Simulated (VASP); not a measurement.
A run of VASP 6.6.1 is set up as follows.

INCAR

```
PREC = Accurate
ENCUT = 520
EDIFF = 1E-6
ISMEAR = 0
SIGMA = 0.1
LREAL = False
LASPH = True
NELM = 80
ALGO = Normal
ISIF = 2
LWAVE = False
LCHARG = True
GGA = PE
LELF = True
LVHAR = True
NBANDS = 22
```

File KPOINTS:

```
Automatic mesh
0
Gamma
  6 6 2
```

File POSCAR:

```
Si2Br3
1.0
    7.2936967316     -0.0000000047      0.0000000000
   -3.6468483617      6.3165266594      0.0000000000
    0.0000000000      0.0000000000      3.7733306144
Si Br
2 3
Direct
    0.3333333333      0.6666666667      0.5004356940
    0.6666666667      0.3333333333      0.4995643060
    0.5000000000      0.0000000000      0.0000000000
    0.0000000000      0.5000000000      0.0000000000
    0.5000000000      0.5000000000      0.0000000000
```

Potentials or basis: VASP PAW PBE potentials, release 64 (Si, Br).

The run is started by

```console
$ cat potpaw_PBE.64/Si/POTCAR potpaw_PBE.64/Br/POTCAR > POTCAR
$ mpirun -np 1 vasp_std > vasp.out
```

What does it give for the pressure?

0.1 GPa.

Predict the band gap on the k mesh.

zero (an odd number of electrons rules out a gap without spin polarisation).

Stress tensor (GPa, compression positive):
```
 0.14  0.00  0.00
 0.00  0.14  0.00
 0.00  0.00 -0.04
```

Caveat: the k points lie up to 0.83 Å⁻¹ apart, too coarse for converged energies and pressures of a metal; an odd number of electrons without spin polarisation forces a metal; a magnetic or distorted state may lie lower.

Time and hardware: the PBE single point behind this (5 atoms in its input) took 65 s of wall time on one MPI rank of Intel Xeon Platinum 8488C (Sapphire Rapids). The host was shared, so the time is rough.
